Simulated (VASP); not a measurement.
# NbH (Pnma) in VASP: notebook

NbH is run at these levels: PBE; tasks: single point, relaxation of cell and atoms.

All numbers are computed with VASP 6.6.1; they aren't measurements. Logs are shortened: lines on timing, memory, paths and dates and some standing lists are left out, and cuts for length are marked.

## Step 1: The cell of the first run

Symmetry: Pnma, No. 62, orthorhombic system. The conventional cell has a = 6.934 Å, b = 3.456 Å, c = 3.476 Å, α = 90.00°, β = 90.00°, γ = 90.00°. Nb (site symmetry m) has 4 H at 1.94 to 1.95 Å within 2.6 Å. Within 2.6 Å of H (site symmetry m) lie 4 Nb at 1.94 to 1.95 Å and 2 H at 2.42 Å.

## Step 2: Single point, PBE

The input, INCAR:

```
SYSTEM = NbH
PREC = Accurate
ENCUT = 520
EDIFF = 1E-7
ISMEAR = 0
SIGMA = 0.1
LREAL = .FALSE.
LASPH = .TRUE.
NELM = 60
ALGO = Normal
ISIF = 2
LWAVE = .FALSE.
LCHARG = .TRUE.
GGA = PE
LELF = .TRUE.
LVHAR = .TRUE.
NBANDS = 38
```

The input, KPOINTS:

```
Automatic mesh
0
G
  2 6 6
  0 0 0
```

The input, POSCAR:

```
NbH
1.0
    6.9337125002      0.0000000000      0.0000000000
    0.0000000000      3.4557910922      0.0000000000
    0.0000000000      0.0000000000      3.4760033858
Nb H
4 4
Direct
    0.1250331713      0.2500000000      0.2397861286
    0.8749668287      0.7500000000      0.7602138714
    0.3749668287      0.7500000000      0.7397861286
    0.6250331713      0.2500000000      0.2602138714
    0.8778552460      0.2500000000      0.5035280617
    0.1221447540      0.7500000000      0.4964719383
    0.6221447540      0.7500000000      0.0035280617
    0.3778552460      0.2500000000      0.9964719383
```

Potentials or basis: VASP PAW PBE potentials, release 64 (Nb_sv, H).

Started as:

```
> cat potpaw_PBE.64/Nb_sv/POTCAR potpaw_PBE.64/H/POTCAR > POTCAR
> mpirun -np 1 vasp_std > vasp.out
```

OUTCAR:

```text
SYSTEM = NbH
   PREC = Accurate
   ENCUT = 520
   EDIFF = 1E-7
   ISMEAR = 0
   LREAL = .FALSE.
   LASPH = .TRUE.
   NELM = 60
   ISIF = 2
   GGA = PE

 ion  position               nearest neighbor table
   1  0.125  0.250  0.240-   5 1.94   6 1.94   6 1.94   8 1.95   2 2.96   2 2.96   3 3.00   3 3.00
                             3 3.00   3 3.00   2 3.04   2 3.04
   2  0.875  0.750  0.760-   6 1.94   5 1.94   5 1.94   7 1.95   1 2.96   1 2.96   4 3.00   4 3.00
                             4 3.00   4 3.00   1 3.04   1 3.04
   3  0.375  0.750  0.740-   7 1.94   8 1.94   8 1.94   6 1.95   4 2.96   4 2.96   1 3.00   1 3.00
                             1 3.00   1 3.00   4 3.04   4 3.04
   4  0.625  0.250  0.260-   8 1.94   7 1.94   7 1.94   5 1.95   3 2.96   3 2.96   2 3.00   2 3.00
                             2 3.00   2 3.00   3 3.04   3 3.04
   5  0.878  0.250  0.504-   1 1.94   2 1.94   2 1.94   4 1.95
   6  0.122  0.750  0.496-   2 1.94   1 1.94   1 1.94   3 1.95
   7  0.622  0.750  0.004-   3 1.94   4 1.94   4 1.94   2 1.95
   8  0.378  0.250  0.996-   4 1.94   3 1.94   3 1.94   1 1.95

  LATTYP: Found a simple orthorhombic cell.
 ALAT       =     3.4557910922
 B/A-ratio  =     1.0058488181
 C/A-ratio  =     2.0064038350

  Lattice vectors:

 A1 = (   0.0000000000,   3.4557910922,   0.0000000000)
 A2 = (   0.0000000000,   0.0000000000,   3.4760033858)
 A3 = (   6.9337125002,   0.0000000000,   0.0000000000)

Analysis of symmetry for initial positions (statically):
=====================================================================
 Subroutine PRICEL returns:
 Original cell was already a primitive cell.

 Routine SETGRP: Setting up the symmetry group for a
 simple orthorhombic supercell.

 Subroutine GETGRP returns: Found  8 space group operations
 (whereof  2 operations were pure point group operations)
 out of a pool of  8 trial point group operations.

The static configuration has the point symmetry S_2 .
 The point group associated with its full space group is D_2h.

Analysis of symmetry for dynamics (positions and initial velocities):
=====================================================================
 Subroutine PRICEL returns:
 Original cell was already a primitive cell.

 Routine SETGRP: Setting up the symmetry group for a
 simple orthorhombic supercell.

 Subroutine GETGRP returns: Found  8 space group operations
 (whereof  2 operations were pure point group operations)
 out of a pool of  8 trial point group operations.

The dynamic configuration has the point symmetry S_2 .
 The point group associated with its full space group is D_2h.

 Subroutine INISYM returns: Found  8 space group operations
 (whereof  2 operations are pure point group operations),
 and found     1 'primitive' translations

----------------------------------------------------------------------------------------

                                     Primitive cell

  volume of cell :      83.2901

  direct lattice vectors                    reciprocal lattice vectors
     6.933712500  0.000000000  0.000000000     0.144222882  0.000000000  0.000000000
     0.000000000  3.455791092  0.000000000     0.000000000  0.289369344  0.000000000
     0.000000000  0.000000000  3.476003386     0.000000000  0.000000000  0.287686716

  length of vectors
     6.933712500  3.455791092  3.476003386     0.144222882  0.289369344  0.287686716

  position of ions in fractional coordinates (direct lattice)
     0.125033171  0.250000000  0.239786129
     0.874966829  0.750000000  0.760213871
     0.374966829  0.750000000  0.739786129
     0.625033171  0.250000000  0.260213871
     0.877855246  0.250000000  0.503528062
     0.122144754  0.750000000  0.496471938
     0.622144754  0.750000000  0.003528062
     0.377855246  0.250000000  0.996471938

  ion indices of the primitive-cell ions
   primitive index   ion index
                 1           1
                 2           2
                 3           3
                 4           4
                 5           5
                 6           6
                 7           7
                 8           8

----------------------------------------------------------------------------------------

 KPOINTS: Automatic mesh

Automatic generation of k-mesh.
 Grid dimensions read from file:
 generate k-points for:    2    6    6

 Generating k-lattice:

  Cartesian coordinates                     Fractional coordinates (reciprocal lattice)
     0.072111441  0.000000000  0.000000000     0.500000000  0.000000000  0.000000000
     0.000000000  0.048228224  0.000000000     0.000000000  0.166666667  0.000000000
     0.000000000  0.000000000  0.047947786     0.000000000  0.000000000  0.166666667

  Length of vectors
     0.072111441  0.048228224  0.047947786

  Shift w.r.t. Gamma in fractional coordinates (k-lattice)
     0.000000000  0.000000000  0.000000000

 Subroutine IBZKPT returns following result:
 ===========================================

[... 57 lines left out ...]
   GGA     = PE    functional components
   LHFCALC =     F    Hartree Fock is set to
   AEXX    =    0.0000 exact exchange contribution
   IVDW    =     0    specifies the selected vdW correction
   LEPSILON=     F    determine dielectric tensor
   LRPA    =     F    only Hartree local field effects (RPA)
 non-spin polarized calculation
 Gauss-broadening in eV      SIGMA  =   0.10
  energy-cutoff  :      520.00
  volume of cell :       83.29
 maximum number of plane-waves:      2281
 NGX is ok and might be reduce to    54
   NGX = 25   NGY = 13   NGZ = 13

 number of electron      56.0000002 magnetization

 Free energy of the ion-electron system (eV)
  ---------------------------------------------------
  ext. energy  EPLUGINS =         0.00000000
  ---------------------------------------------------
  free energy    TOTEN  =       -56.21494808 eV

  energy without entropy =      -56.21122763  energy(sigma->0) =      -56.21308786

 E-fermi :  10.7021     XC(G=0): -12.2676

 val. band max:       10.6501778556   @ k =   0.0000   0.0000   0.0000
 cond. band min:      10.7829225215   @ k =   0.5000   0.0000   0.0000
 fundamental gap:      0.1327446659
 Fermi energy:        10.7021376924

 k-point     1 :       0.0000    0.0000    0.0000
  band No.  band energies     occupation
      1     -44.5127      2.00000
      2     -44.3788      2.00000
      3     -44.3777      2.00000
      4     -44.2649      2.00000
      5     -20.7767      2.00000
      6     -20.7249      2.00000
[... 30 lines left out ...]
     37      14.1774      0.00000
     38      14.5062      0.00000

 k-point     2 :       0.5000    0.0000    0.0000
  band No.  band energies     occupation
      1     -44.4713      2.00000
      2     -44.4713      2.00000
      3     -44.2958      2.00000
      4     -44.2958      2.00000
      5     -20.7433      2.00000
      6     -20.7433      2.00000
[... 30 lines left out ...]
     37      13.5662      0.00000
     38      13.5663      0.00000

 k-point     3 :       0.0000    0.1667    0.0000
  band No.  band energies     occupation
      1     -44.4935      2.00000
      2     -44.3756      2.00000
      3     -44.3747      2.00000
      4     -44.2787      2.00000
      5     -20.8194      2.00000
      6     -20.7795      2.00000
[... 30 lines left out ...]
     37      13.3478      0.00000
     38      13.5424      0.00000

 k-point     4 :       0.5000    0.1667    0.0000
  band No.  band energies     occupation
      1     -44.4566      2.00000
      2     -44.4566      2.00000
      3     -44.3046      2.00000
      4     -44.3046      2.00000
      5     -20.8444      2.00000
      6     -20.8444      2.00000
[... 30 lines left out ...]
     37      14.5092      0.00000
     38      14.5103      0.00000
[... 703 lines left out ...]
      4     -44.3452      2.00000
      5     -20.8604      2.00000
      6     -20.8604      2.00000
[... 30 lines left out ...]
     37      14.8090      0.00000
     38      14.8090      0.00000

 k-point    23 :       0.0000    0.5000    0.3333
  band No.  band energies     occupation
      1     -44.3702      2.00000
      2     -44.3702      2.00000
      3     -44.3585      2.00000
      4     -44.3585      2.00000
      5     -20.9656      2.00000
      6     -20.9656      2.00000
[... 30 lines left out ...]
     37      14.5401      0.00000
     38      14.5401      0.00000

 k-point    24 :       0.5000    0.5000    0.3333
  band No.  band energies     occupation
      1     -44.3644      2.00000
      2     -44.3644      2.00000
      3     -44.3644      2.00000
      4     -44.3644      2.00000
      5     -20.8810      2.00000
      6     -20.8810      2.00000
[... 30 lines left out ...]
     37      15.6678      0.00000
     38      15.6678      0.00000

 [... further k-points ...]
[... 5 lines left out ...]
  --------------------------------------------------------------------------------------
  -------------------------------------------------------------------------------------
  Total       -0.1308746     -0.2827417     -0.2142769      0.0000000      0.0000000      0.0000000
  in kB       -2.5175177     -5.4388476     -4.1218529      0.0000000      0.0000000      0.0000000
  external PRESSURE =      -4.0260728 kB  Pullay stress =       0.0000000 kB

 VOLUME and BASIS-vectors are now :
 -----------------------------------------------------------------------------
  energy-cutoff  :      520.00
  volume of cell :       83.29
      direct lattice vectors                 reciprocal lattice vectors
     6.933712500  0.000000000  0.000000000     0.144222882  0.000000000  0.000000000
     0.000000000  3.455791092  0.000000000     0.000000000  0.289369344  0.000000000
     0.000000000  0.000000000  3.476003386     0.000000000  0.000000000  0.287686716

 POSITION                                       TOTAL-FORCE (eV/Angst)
 -----------------------------------------------------------------------------------
      0.86694      0.86395      0.83350         0.028301      0.000000     -0.004723
      6.06677      2.59184      2.64251        -0.028301     -0.000000      0.004723
      2.59991      2.59184      2.57150        -0.028301     -0.000000     -0.004723
      4.33380      0.86395      0.90450         0.028301     -0.000000      0.004723
      6.08680      0.86395      1.75027        -0.008114     -0.000000      0.007691
      0.84692      2.59184      1.72574         0.008114     -0.000000     -0.007691
      4.31377      2.59184      0.01226         0.008114     -0.000000      0.007691
      2.61994      0.86395      3.46374        -0.008114     -0.000000     -0.007691
 -----------------------------------------------------------------------------------
    total drift:                               -0.000000      0.000000      0.000000

  FREE ENERGIE OF THE ION-ELECTRON SYSTEM (eV)
  ---------------------------------------------------
  free  energy   TOTEN  =       -56.2149480817 eV

  energy  without entropy=      -56.2112276283  energy(sigma->0) =      -56.21308786
```

It took 73 s on 1 thread of AMD EPYC 9R45 (Zen 5), shared host; peak memory 0.2 GiB.

What came out:

- Free energy: -56.2149 eV
- Pressure: -0.4 GPa
- Largest force: 0.029 eV/Å
- Band gap on the k mesh: zero (bands 28 and 29 overlap by 0.54 eV)

Forces on the atoms (eV/Å):
```
Nb   0.028  0.000 -0.005
Nb  -0.028  0.000  0.005
Nb  -0.028  0.000 -0.005
Nb   0.028  0.000  0.005
H   -0.008  0.000  0.008
H    0.008  0.000 -0.008
H    0.008  0.000  0.008
H   -0.008  0.000 -0.008
```

Levels at points of the mesh, in eV from the Fermi level:
```csv
k point,band 25,band 26,band 27,band 28,band 29,band 30,band 31,band 32
"(0.00, 0.00, 0.00)",-0.77,-0.76,-0.67,-0.47,-0.07,-0.05,1.13,1.15
"(0.50, 0.00, 0.00)",-0.56,-0.56,-0.23,-0.23,0.08,0.08,0.80,0.80
"(0.00, 0.50, 0.00)",-1.86,-1.86,-0.12,-0.12,0.25,0.25,1.10,1.10
"(0.50, 0.50, 0.00)",-1.33,-1.33,-1.33,-1.33,1.03,1.03,1.03,1.03
"(0.00, 0.00, 0.50)",-0.78,-0.78,-0.23,-0.23,-0.22,-0.22,1.36,1.36
"(0.50, 0.00, 0.50)",-1.71,-1.71,-1.53,-1.53,0.59,0.59,1.02,1.02
"(0.00, 0.50, 0.50)",-2.08,-2.08,-0.33,-0.33,1.71,1.71,2.39,2.39
"(0.50, 0.50, 0.50)",-1.33,-1.33,-1.33,-1.33,2.04,2.04,2.04,2.04
```

Caveat: the k points lie up to 0.45 Å⁻¹ apart, too coarse for converged energies and pressures of a metal.

## Step 3: Relaxation of cell and atoms, PBE

This run uses another cell than the first one, of 10.83 Å³/atom.

The input, INCAR:

```
PREC = Accurate ; ENCUT = 600
EDIFF = 1E-6 ; ISMEAR = 0
SIGMA = 0.1 ; LREAL = False
LASPH = True ; NELM = 60
ALGO = Normal ; ISIF = 3
LWAVE = False ; LCHARG = False
GGA = PE ; IBRION = 2
NSW = 90 ; EDIFFG = -0.04
```

The input, KPOINTS:

```
regular mesh
0
Gamma
  2 6 6
```

The input, POSCAR:

```
NbH
1.0
    8.4423627667      0.0000000000      0.0000000000
    0.0000000000      2.9515923466      0.0000000000
    0.0000000000      0.0000000000      3.4772183809
Nb H
4 4
Direct
    0.1210000000      0.2500000000      0.1060000000
    0.8790000000      0.7500000000      0.8940000000
    0.3790000000      0.7500000000      0.6060000000
    0.6210000000      0.2500000000      0.3940000000
    0.8520000000      0.2500000000      0.5030000000
    0.1480000000      0.7500000000      0.4970000000
    0.6480000000      0.7500000000      0.0030000000
    0.3520000000      0.2500000000      0.9970000000
```

Potentials or basis: VASP PAW PBE potentials, release 64 (Nb_sv, H).

Started as:

```
> cat potpaw_PBE.64/Nb_sv/POTCAR potpaw_PBE.64/H/POTCAR > POTCAR
> mpirun -np 1 vasp_std > vasp.out
```

It took 26 min on 1 thread of AMD EPYC 9R45 (Zen 5), shared host; peak memory 0.24 GiB.

It converged, with:

| Quantity | Value |
| --- | --- |
| Free energy | -56.2106 eV |
| Relaxed volume | 10.39 Å³/atom |
| Relaxed cell | a = 6.930 Å, b = 3.455 Å, c = 3.472 Å, α = 90.00°, β = 90.00°, γ = 90.00° |
| Space group after relaxing (to 0.1 Å) | Pnma (No. 62) |
| Energy gained by relaxing | 457.0 meV/atom |
| Ionic steps | 35 |
| Pressure after relaxing | -0.1 GPa |
| Largest force after relaxing | 0.020 eV/Å |
| Band gap on the k mesh | zero (bands 28 and 29 overlap by 0.53 eV) |

Forces in eV/Å, atoms in the order of the input:
```
Nb   0.005  0.000  0.019
Nb  -0.005  0.000 -0.019
Nb  -0.005  0.000  0.019
Nb   0.005  0.000 -0.019
H    0.005  0.000 -0.009
H   -0.005  0.000  0.009
H   -0.005  0.000 -0.009
H    0.005  0.000  0.009
```

Stress tensor (GPa, compression positive):
```
-0.04  0.00  0.00
 0.00 -0.21  0.00
 0.00  0.00  0.09
```

The path:
| step | energy change (eV) | largest force (eV/Å) | pressure (GPa) | volume (Å³) |
| --- | --- | --- | --- | --- |
| 1 | 0.0000 | 2.2593 | 4.32 | 86.65 |
| 2 | -0.7930 | 0.5396 | -5.68 | 90.23 |
| 3 | -0.8016 | 0.5099 | -6.41 | 90.65 |
| 4 | -1.0612 | 0.7720 | 1.59 | 85.51 |
| 5 | -1.0880 | 1.0185 | 5.76 | 83.38 |
| 6 | -1.2446 | 1.1189 | 6.60 | 82.47 |
| 7 | -1.6578 | 1.3227 | 9.88 | 79.65 |
| 8 | -1.7028 | 1.2228 | 25.29 | 73.65 |
| 9 | -1.8691 | 1.3649 | 16.73 | 76.41 |
| 10 | -2.1404 | 1.0685 | 13.10 | 77.29 |
| 11 | -2.5381 | 0.3963 | 5.24 | 79.87 |
| 12 | -2.7067 | 0.4404 | 2.88 | 80.80 |
| 13 | -3.1027 | 0.4759 | -3.31 | 83.56 |
| 14 | -3.2133 | 0.3087 | -11.53 | 88.87 |
| 15 | -3.2671 | 0.3529 | -9.00 | 86.94 |
| 16 | -3.4315 | 0.2623 | -5.04 | 85.14 |
| 17 | -3.4654 | 0.2789 | -2.36 | 84.07 |
| 18 | -3.4660 | 0.2813 | -1.95 | 83.91 |
| 19 | -3.4929 | 0.2969 | -0.73 | 83.30 |
| 20 | -3.5131 | 0.3327 | 1.70 | 82.17 |
| 21 | -3.5338 | 0.3077 | 0.80 | 82.58 |
| 22 | -3.5641 | 0.2332 | -1.81 | 83.79 |
| 23 | -3.5822 | 0.2034 | -1.31 | 83.60 |
| 24 | -3.6185 | 0.1158 | 0.25 | 83.04 |
| 25 | -3.6019 | 0.3863 | 3.55 | 81.90 |
| 26 | -3.6269 | 0.2039 | 1.39 | 82.63 |
| 27 | -3.6383 | 0.1751 | 0.21 | 83.18 |
| 28 | -3.6413 | 0.1521 | -0.74 | 83.64 |
| 29 | -3.6466 | 0.1115 | -0.22 | 83.36 |
| 30 | -3.6496 | 0.0731 | 0.54 | 82.98 |
| 31 | -3.6527 | 0.0714 | -0.19 | 83.24 |
| 32 | -3.6529 | 0.0714 | -0.43 | 83.33 |
| 33 | -3.6546 | 0.0546 | -0.01 | 83.11 |
| 34 | -3.6549 | 0.0428 | 0.33 | 82.94 |
| 35 | -3.6558 | 0.0195 | -0.05 | 83.12 |

Final structure:
```
Nb H
1.0
     6.92954    0.00000    0.00000
     0.00000    3.45450    0.00000
     0.00000    0.00000    3.47214
Nb H
4 4
Cartesian
  0.8675 0.8636 0.8289
  6.0621 2.5909 2.6433
  2.5973 2.5909 2.5649
  4.3322 0.8636 0.9072
  6.0838 0.8636 1.7540
  0.8457 2.5909 1.7182
  4.3105 2.5909 0.0179
  2.6190 0.8636 3.4543
```

Levels at points of the mesh, in eV from the Fermi level:
```csv
k point,band 25,band 26,band 27,band 28,band 29,band 30,band 31,band 32
"(0.00, 0.00, 0.00)",-0.77,-0.76,-0.66,-0.48,-0.07,-0.06,1.14,1.14
"(0.50, 0.00, 0.00)",-0.56,-0.56,-0.23,-0.23,0.08,0.08,0.80,0.80
"(0.00, 0.50, 0.00)",-1.86,-1.86,-0.12,-0.12,0.25,0.25,1.10,1.10
"(0.50, 0.50, 0.00)",-1.33,-1.33,-1.33,-1.33,1.03,1.03,1.03,1.03
"(0.00, 0.00, 0.50)",-0.78,-0.78,-0.23,-0.23,-0.21,-0.21,1.37,1.37
"(0.50, 0.00, 0.50)",-1.71,-1.71,-1.54,-1.54,0.58,0.58,1.03,1.03
"(0.00, 0.50, 0.50)",-2.08,-2.08,-0.32,-0.32,1.72,1.72,2.40,2.40
"(0.50, 0.50, 0.50)",-1.33,-1.33,-1.33,-1.33,2.05,2.05,2.05,2.05
```

Caveat: the k points lie up to 0.45 Å⁻¹ apart in the final cell, too coarse for converged energies and pressures of a metal; a cell axis changed by over 15 % at a fixed basis, so the end point is rough.
